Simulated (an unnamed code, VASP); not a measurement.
## AgOs9Ru2Pt3Au: VASP beside the unnamed code

```
Ru Ag Os Pt Au
1.0
    -3.90131    3.88171   -3.91991
     3.89274    3.87388    3.92065
     3.90242   -3.88245   -3.92176
Ru Ag Os Pt Au
2 1 9 3 1
Direct
  0.49995 0.99932 0.49881
  0.50458 0.24240 0.25159
  0.00235 0.00040 0.00054
  0.25105 0.99011 0.73726
  0.98955 0.24171 0.73640
  0.24676 0.24249 0.50218
  0.49586 0.75911 0.74807
  0.74764 0.00684 0.25852
  0.75390 0.75898 0.49997
  0.00999 0.75949 0.26283
  0.74238 0.24106 0.99411
  0.25917 0.75598 0.00382
  0.74780 0.49256 0.74356
  0.99947 0.49890 0.49889
  0.25195 0.50797 0.25564
  0.50077 0.49882 0.00034
```

Alike in both runs: functional PBE; k mesh 3 × 3 × 3; occupations gaussian, width 0.1 eV; no spin polarisation.

The unnamed code relaxed the structure, and its values are those at the end. VASP's run is a single point on that final structure, the one shown.

|  | VASP | unnamed code |
| --- | --- | --- |
| version | VASP 6.6.1 | unnamed code |
| potentials or method | VASP PAW PBE potentials, release 64 (Ru_pv, Ag, Os, Pt, Au) | scalar-relativistic, plane waves, PAW |
| plane-wave cutoff (eV) | 520 | 420 |
| valence electrons in the cell | 152 | 268 |

|  | VASP | unnamed code | unnamed code less VASP |
| --- | --- | --- | --- |
| gap on the k mesh at the Fermi level (eV) | none | none | - |
| pressure (GPa) | -0.3 | 0.0 | +0.29 |
| rms of the force components (eV/Å) | 0.007 | 0.005 | -0.0019 |

A gap of «none» marks a metal or a gap that the smearing closes. The functional is the same, so the differences come from potentials, cutoffs and numerics. VASP's potentials hold 152 valence electrons a cell and the unnamed code's 268, so a difference there can come from the potentials and not from the codes.

The k mesh is coarse, so the values compare programs but aren't converged. Neither program's run includes spin-orbit coupling.

How long it took:

|  | VASP | unnamed code |
| --- | --- | --- |
| wall time | not given | 83 s |
| run on | 1 core | 4 threads |
| processor | Intel Xeon 8259CL | Intel Xeon Platinum 8488C (Sapphire Rapids) |
| launch command | `mpirun -np 1 vasp_std > vasp.out` | `dft run input.yaml --threads 4 --pin off --max-ram 9216MiB --backend cpu --events-out ev --progress --plain --runs-dir out` |

Each time is that of a single run on a shared host, so it is rough. The unnamed code's time covers its whole relaxation, of 7 steps. The unnamed code was a development build.
